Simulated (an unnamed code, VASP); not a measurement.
Two plane-wave programs on TaC6N

INCAR

```
SYSTEM = TaC6N
PREC = Accurate
ENCUT = 600
EDIFF = 1E-6
ISMEAR = 0
SIGMA = 0.1
LREAL = .FALSE.
LASPH = .TRUE.
NELM = 200
ALGO = Normal
ISIF = 2
LWAVE = .FALSE.
LCHARG = .FALSE.
ISPIN = 2
MAGMOM = 1 0 0 0 0 0 0 0
LORBIT = 11
LMAXMIX = 4
GGA = PE
NBANDS = 34
GGA_COMPAT = .FALSE.
```

The input KPOINTS:

```
Automatic mesh
0
G
  6 6 4
  0 0 0
```

POSCAR

```
TaC6N
1.0
    4.2876309726      0.0000000000      0.0000000000
   -2.1438154863      3.7131973443      0.0000000000
    0.0000000000      0.0000000000      6.7013191670
Ta C N
1 6 1
Direct
    0.0000000000      0.0000000000      0.3137626877
    0.6671378786      0.6671378786      0.9983924743
    0.0000000000      0.6671378786      0.9983924743
    0.3328621214      0.0000000000      0.9983924743
    0.3328621214      0.3328621214      0.9983924743
    0.0000000000      0.3328621214      0.9983924743
    0.6671378786      0.0000000000      0.9983924743
    0.0000000000      0.0000000000      0.5708824668
```

Input for the unnamed code:

```yaml
crystal:
  lattice:
    - [4.2876309726, 0.0, 0.0]
    - [-2.1438154863, 3.7131973443, 0.0]
    - [0.0, 0.0, 6.701319167]
  atoms:
    - { symbol: Ta, position: [0.0, 0.0, 0.3137626877], spin: 1.0 }
    - { symbol: C, position: [0.6671378786, 0.6671378786, 0.9983924743] }
    - { symbol: C, position: [0.0, 0.6671378786, 0.9983924743] }
    - { symbol: C, position: [0.3328621214, 0.0, 0.9983924743] }
    - { symbol: C, position: [0.3328621214, 0.3328621214, 0.9983924743] }
    - { symbol: C, position: [0.0, 0.3328621214, 0.9983924743] }
    - { symbol: C, position: [0.6671378786, 0.0, 0.9983924743] }
    - { symbol: "N", position: [0.0, 0.0, 0.5708824668] }
basis:
  ecutwfc: 420
kpoints:
  mp_grid: { grid: [6, 6, 4] }
hamiltonian:
  xc: pbe
scf:
  occupations: { method: gaussian, width: 0.1 }
  lower_state_search: "off"
output:
  forces: true
  stress: true
  eigenvalues: true
  populations: true
magnetization:
  spin_polarized: true
```

Alike in both runs: task single point; functional PBE; k mesh 6 × 6 × 4; occupations gaussian, width 0.1 eV; collinear spin.

```csv
,VASP,unnamed code
version,VASP 6.6.1,unnamed code
potentials or method,"VASP PAW PBE potentials, release 64 (Ta_pv, C, N)","scalar-relativistic, plane waves, PAW"
plane-wave cutoff (eV),600,420
valence electrons in the cell,40,42
```

VASP gave:

* gap on the k mesh at the Fermi level (eV): none
* pressure (GPa): 0.3
* traceless stress, the component that is largest in VASP (GPa): 0.75
* rms of the force components (eV/Å): 0.174
* net moment per atom (μB): 0.01
* size of the moment on the site where the two differ most (μB): 0.05

**Question.** Estimate the unnamed code's values.

**Answer.** gap on the k mesh at the Fermi level (eV): none; pressure (GPa): 0.0; traceless stress, the component that is largest in VASP (GPa): 0.11; rms of the force components (eV/Å): 0.068; net moment per atom (μB): 0.02; size of the moment on the site where the two differ most (μB): 0.02.

Site moments also hang on the region over which each program counts them. Atom by atom the forces differ by 0.107 eV/Å (rms over components). A gap of «none» marks a metal or a gap that the smearing closes. The functional is the same, so the differences come from potentials, cutoffs and numerics. VASP's potentials hold 40 valence electrons a cell and the unnamed code's 42, so a difference there can come from the potentials and not from the codes.

Spin-orbit coupling is off throughout.

How long it took:

- unnamed code: 26 s of wall time on 1 thread of an Intel Xeon Platinum 8488C (Sapphire Rapids), started by `dft run input.yaml --threads 1 --pin off --max-ram 2560MiB --backend cpu --events-out ev --progress --plain --runs-dir out`.

Each time is that of a single run on a shared host, so it is rough. A time includes anything else that the run computed. The unnamed code was a development build. These times show the scale of the cost.
